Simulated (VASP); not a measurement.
Input of a VASP 6.6.1 run:

File INCAR:

```
PREC = Accurate ; ENCUT = 420
EDIFF = 1E-6 ; ISMEAR = 0
SIGMA = 0.01 ; LREAL = False
LASPH = True ; NELM = 120
ALGO = Normal ; ISIF = 2
LWAVE = False ; LCHARG = False
LDIPOL = True ; IDIPOL = 3
DIPOL = 0.5 0.5 0.333 ; GGA = PE
NBANDS = 11 ; GGA_COMPAT = False
NELMDL = -8
```

Contents of KPOINTS:

```
regular mesh
0
Gamma
  9 9 1
```

POSCAR

```
BAs
1.0
    3.3657076161      0.0000000000      0.0000000000
   -1.6828538081      2.9147882972      0.0000000000
    0.0000000000      0.0000000000     24.6000000000
B As
1 1
Direct
    0.3333333333      0.6666666667      0.3333308582
    0.6666666667      0.3333333333      0.3333358084
```

Potentials or basis: VASP PAW PBE potentials, release 64 (B, As).

The run is started by

```bash
$ cat potpaw_PBE.64/B/POTCAR potpaw_PBE.64/As/POTCAR > POTCAR
$ mpirun -np 1 vasp_std > vasp.out
```

(1) Predict the band gap on the k mesh.

Results:

(1) 0.73 eV.

Caveat: semilocal functionals underestimate gaps, and a narrow one can read as zero.

Timing: the PBE single point behind this (2 atoms in its input) needed 76 s of wall time on one MPI rank of Intel Xeon 8481C. The host was shared, so the time is rough.
